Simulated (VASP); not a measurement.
Set up this calculation in VASP 6.6.1, as the native input.

```
Task                   : single point
Functional             : r2SCAN
Potentials or basis    : VASP PAW PBE potentials, release 64 (Co, O)
Cutoff                 : 520 eV
k mesh                 : 18 × 18 × 8
Occupations            : gaussian, width 0.1 eV
Spin                   : no spin polarisation
Dipole correction      : no
Further INCAR settings : ALGO = Normal; EDIFF = 1e-06; NBANDS = 23
```

CoO:

```
CELL_PARAMETERS angstrom
2.92978 0.00000 0.00000
-1.46489 2.53727 0.00000
0.00000 0.00000 5.22754
ATOMIC_POSITIONS crystal
Co 0.00000 0.00000 0.00000
Co 0.00000 0.00000 0.50000
O 0.33333 0.66667 0.25000
O 0.66667 0.33333 0.75000
```

These files were run (other wordings do the same):

POSCAR

```
CoO
1.0
    2.9297828754      0.0000000000      0.0000000000
   -1.4648914377      2.5372663977      0.0000000000
    0.0000000000      0.0000000000      5.2275375434
Co O
2 2
Direct
    0.0000000000      0.0000000000      0.0000000000
    0.0000000000      0.0000000000      0.5000000000
    0.3333333333      0.6666666667      0.2500000000
    0.6666666667      0.3333333333      0.7500000000
```

INCAR.step1

```
PREC = Accurate
ENCUT = 520
ISMEAR = 0
SIGMA = 0.1
LREAL = False
LASPH = True
NELM = 100
NBANDS = 23
GGA = PE
ALGO = Normal
EDIFF = 1E-4
LWAVE = True
LCHARG = False
```

INCAR.step2

```
PREC = Accurate
ENCUT = 520
EDIFF = 1E-6
ISMEAR = 0
SIGMA = 0.1
LREAL = False
LASPH = True
NELM = 100
ALGO = Normal
ISIF = 2
LWAVE = False
LCHARG = False
METAGGA = R2SCAN
LMIXTAU = True
NBANDS = 23
ISTART = 1
```

KPOINTS

```
regular mesh
0
Gamma
  18 18 8
```

Potentials or basis: VASP PAW PBE potentials, release 64 (Co, O).

The run is started by

```sh
$ cat potpaw_PBE.64/Co/POTCAR potpaw_PBE.64/O/POTCAR > POTCAR
$ cp INCAR.step1 INCAR
$ mpirun -np 1 vasp_std > vasp.out
$ cp INCAR.step2 INCAR
$ mpirun -np 1 vasp_std > vasp.out
```

It gave:

| Item | Value |
| --- | --- |
| Pressure | -26.3 GPa |
| Band gap on the k mesh | zero (bands 15 and 16 overlap by 0.97 eV) |

Caveat: the stress differs along the axes, from -30 to -24 GPa; the PAW data sets were made with another functional, which shifts forces and pressure a little; the run has no spin polarisation; semilocal functionals often make such compounds metallic where correlation or magnetic order opens a gap, which also shifts bond lengths.

Run time: 9.3 min on 1 thread of Intel(R) Xeon(R) Platinum 8259CL CPU @ 2.50GHz (Skylake/Cascade Lake) (shared host), peak memory 0.28 GiB.
